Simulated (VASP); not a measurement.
# PtS2 in VASP: single point with PBE

Aim: the single point of PtS2 with PBE.

Everything below comes from runs of VASP 6.6.1. Logs are shortened: lines on timing, memory, paths and dates and some standing lists are left out, and cuts for length are marked.

### Step 1. The cell of the first run

The cell holds a slab with vacuum, 3 atoms: a = 3.582 Å, b = 3.582 Å, c = 23.540 Å, α = 90.00°, β = 90.00°, γ = 120.00°.

### Step 2. Single point, PBE

INCAR reads:

```
PREC     = Accurate       # precision mode
ENCUT    = 400            # plane-wave cutoff, eV
EDIFF    = 1E-6           # SCF threshold, eV
ISMEAR   = 0              # smearing method
SIGMA    = 0.04           # smearing width, eV
LREAL    = F              # projectors in reciprocal space
LASPH    = T              # aspherical terms in the spheres
NELM     = 120            # most SCF steps
ALGO     = Normal         # electronic algorithm
ISIF     = 2              # what is computed and relaxed
LWAVE    = F              # write WAVECAR
LCHARG   = F              # write CHGCAR
LDIPOL   = T            
IDIPOL   = 3            
DIPOL    = 0.5 0.5 0.625
GGA      = PE             # functional
NBANDS   = 18             # bands
GGA_COMPAT= F            
NELMDL   = -8
```

KPOINTS reads:

```
Automatic mesh
0
Gamma
  12 12 1
```

POSCAR reads:

```
PtS2
1.0
    3.5821244920      0.0000000000      0.0000000000
   -1.7910622460      3.1022108095      0.0000000000
    0.0000000000      0.0000000000     23.5400000000
S Pt
2 1
Direct
    0.0000000000      0.0000000000      0.5731656820
    0.3333333333      0.6666666667      0.6764250931
    0.6666666667      0.3333333333      0.6246794288
```

Potentials or basis: VASP PAW PBE potentials, release 64 (S, Pt).

On the command line:

```
$ cat potpaw_PBE.64/S/POTCAR potpaw_PBE.64/Pt/POTCAR > POTCAR
$ mpirun -np 1 vasp_std > vasp.out
```

OUTCAR:

```text
PREC = Accurate
   ENCUT = 400
   EDIFF = 1E-6
   ISMEAR = 0
   LREAL = F
   LASPH = T
   NELM = 120
   ISIF = 2
   GGA = PE
   NELMDL = -8

 ion  position               nearest neighbor table
   1  0.000  0.000  0.573-   3 2.40   3 2.40   3 2.40
   2  0.333  0.667  0.676-   3 2.40   3 2.40   3 2.40
   3  0.667  0.333  0.625-   1 2.40   1 2.40   1 2.40   2 2.40   2 2.40   2 2.40

  LATTYP: Found a hexagonal cell.
 ALAT       =     3.5821244920
 C/A-ratio  =     6.5715192346

  Lattice vectors:

 A1 = (   3.5821244920,   0.0000000000,   0.0000000000)
 A2 = (  -1.7910622460,   3.1022108095,   0.0000000000)
 A3 = (   0.0000000000,   0.0000000000,  23.5400000000)

Analysis of symmetry for initial positions (statically):
=====================================================================
 Subroutine PRICEL returns:
 Original cell was already a primitive cell.

 Routine SETGRP: Setting up the symmetry group for a
 hexagonal supercell.

 Subroutine GETGRP returns: Found  6 space group operations
 (whereof  6 operations were pure point group operations)
 out of a pool of 24 trial point group operations.

The static configuration has the point symmetry C_3v.

Analysis of symmetry for dynamics (positions and initial velocities):
=====================================================================
 Subroutine PRICEL returns:
 Original cell was already a primitive cell.

 Routine SETGRP: Setting up the symmetry group for a
 hexagonal supercell.

 Subroutine GETGRP returns: Found  6 space group operations
 (whereof  6 operations were pure point group operations)
 out of a pool of 24 trial point group operations.

The dynamic configuration has the point symmetry C_3v.

 Subroutine INISYM returns: Found  6 space group operations
 (whereof  6 operations are pure point group operations),
 and found     1 'primitive' translations

----------------------------------------------------------------------------------------

                                     Primitive cell

  volume of cell :     261.5884

  direct lattice vectors                    reciprocal lattice vectors
     3.582124492  0.000000000  0.000000000     0.279163944  0.161175378  0.000000000
    -1.791062246  3.102210809  0.000000000     0.000000000  0.322350756  0.000000000
     0.000000000  0.000000000 23.540000000     0.000000000  0.000000000  0.042480884

  length of vectors
     3.582124492  3.582124492 23.540000000     0.322350756  0.322350756  0.042480884
[... 83 lines left out ...]
   ISIF   =      2    stress and relaxation
   ISYM   =      2    0-nonsym 1-usesym 2-fastsym
   POTIM  = 0.5000    time-step for ionic-motion
   TEBEG  =    0.0;   TEEND  =   0.0 temperature during run
   PSTRESS=    0.0 pullay stress
   NELECT =      22.0000    total number of electrons
   NUPDOWN=      -1.0000    fix difference up-down
   EMIN   =  10.00;   EMAX   =-10.00  energy-range for DOS
   EFERMI =   0.00;   METHOD = LEGACY
   ISMEAR =     0;   SIGMA  =   0.04  broadening in eV -4-tet -1-fermi 0-gaus
   EFERMI_NEDOS =   21; number of points for ismear=-14 and -15
   IALGO  =     38    algorithm
   IMIX   =      4    mixing-type and parameters
     AMIX     =   0.40;   BMIX     =  1.00
     AMIX_MAG =   1.60;   BMIX_MAG =  1.00
  volume/ion in A,a.u.               =      87.20       588.43
  Fermi-wavevector in a.u.,A,eV,Ry     =   0.717259  1.355424  6.999667  0.514461
  Thomas-Fermi vector in A             =   1.805893
   LORBIT       =      0    0 simple, 1 ext, 2 COOP (PROOUT), +10 PAW based schemes
   GGA     = PE    functional components
   LHFCALC =     F    Hartree Fock is set to
   AEXX    =    0.0000 exact exchange contribution
   IVDW    =     0    specifies the selected vdW correction
   LEPSILON=     F    determine dielectric tensor
   LRPA    =     F    only Hartree local field effects (RPA)
 non-spin polarized calculation
 Gauss-broadening in eV      SIGMA  =   0.04
  energy-cutoff  :      400.00
  volume of cell :      261.59
 maximum number of plane-waves:      4780
 NGX is ok and might be reduce to    24
   NGX = 11   NGY = 11   NGZ = 77

 dipolmoment           0.000000      0.000000      0.000411 electrons x Angstroem

 number of electron      22.0000000 magnetization

 dipolmoment           0.000000      0.000000     -0.000040 electrons x Angstroem

 Free energy of the ion-electron system (eV)
  ---------------------------------------------------
  ext. energy  EPLUGINS =         0.00000000
  ---------------------------------------------------
  free energy    TOTEN  =       -15.45688425 eV

  energy without entropy =      -15.45688425  energy(sigma->0) =      -15.45688425

 E-fermi :  -3.5420     XC(G=0):  -2.7790

 val. band max:       -3.7758948375   @ k =   0.1667   0.1667   0.0000
 cond. band min:      -2.0158419782   @ k =   0.2500  -0.0000   0.0000
 fundamental gap:      1.7600528594
 Fermi energy:        -3.5420021694

 k-point     1 :       0.0000    0.0000    0.0000
  band No.  band energies     occupation
      1     -17.7794      2.00000
      2     -15.5229      2.00000
      3      -9.3516      2.00000
      4      -9.3516      2.00000
      5      -8.9203      2.00000
      6      -6.6377      2.00000
[... 376 lines left out ...]
      5      -8.8886      2.00000
      6      -7.2099      2.00000
[... 10 lines left out ...]
     17       5.5929      0.00000
     18       5.6061      0.00000

------------------------ aborting loop because EDIFF is reached ----------------------------------------

 vacuum level on the upper side and lower side of the slab       (xc-potential included)        -0.285        -0.282

  FORCE on cell =-STRESS in cart. coord.  units (eV):
  Direction    XX          YY          ZZ          XY          YZ          ZX
  --------------------------------------------------------------------------------------
  -------------------------------------------------------------------------------------
  Total       -0.0604277     -0.0604277      0.2068763      0.0000000     -0.0000000      0.0000000
  in kB       -0.3701076     -0.3701076      1.2670765      0.0000000     -0.0000000      0.0000000
  external PRESSURE =       0.1756204 kB  Pullay stress =       0.0000000 kB

 VOLUME and BASIS-vectors are now :
 -----------------------------------------------------------------------------
  energy-cutoff  :      400.00
  volume of cell :      261.59
      direct lattice vectors                 reciprocal lattice vectors
     3.582124492  0.000000000  0.000000000     0.279163944  0.161175378  0.000000000
    -1.791062246  3.102210809  0.000000000     0.000000000  0.322350756  0.000000000
     0.000000000  0.000000000 23.540000000     0.000000000  0.000000000  0.042480884

 POSITION                                       TOTAL-FORCE (eV/Angst)
 -----------------------------------------------------------------------------------
      0.00000      0.00000     13.49232         0.000000      0.000000     -0.100817
     -0.00000      2.06814     15.92305         0.000000      0.000000      0.051270
      1.79106      1.03407     14.70495        -0.000000      0.000000      0.049547
 -----------------------------------------------------------------------------------
    total drift:                                0.000000     -0.000000     -0.000103

  FREE ENERGIE OF THE ION-ELECTRON SYSTEM (eV)
  ---------------------------------------------------
  free  energy   TOTEN  =       -15.4568842545 eV

  energy  without entropy=      -15.4568842545  energy(sigma->0) =      -15.45688425

 vacuum level on the upper side and lower side of the slab         2.287         2.292
```

stdout:

```text
POSCAR found type information on POSCAR S Pt
 POSCAR found :  2 types and       3 ions
 scaLAPACK will be used
 LDA part: xc-table for (Slater+PW92), standard interpolation
 POSCAR, INCAR and KPOINTS ok, starting setup
 FFT: planning ... GRIDC
 FFT: planning ... GRID_SOFT
 FFT: planning ... GRID
 WAVECAR not read
 entering main loop
```

It took 78 s on 1 thread of Intel Xeon 8481C, shared host; peak memory 0.29 GiB.

Results:

- Free energy: -15.4569 eV
- Largest force: 0.101 eV/Å
- Band gap on the k mesh: 1.76 eV (least direct gap 1.90 eV)

Forces on the atoms (eV/Å):
```
S    0.000  0.000 -0.101
S    0.000  0.000  0.051
Pt   0.000  0.000  0.050
```

Levels at points of the mesh, in eV from the valence-band top:
```tsv
k point	band 9	band 10	band 11	band 12	band 13	band 14
(0.00, 0.00, 0.00)	-0.65	-0.31	-0.31	3.20	3.20	5.40
(0.50, 0.00, 0.00)	-2.07	-1.69	-1.36	2.78	2.99	5.55
```

Caveat: spin-orbit coupling is left out, which moves the levels of the heavy elements.
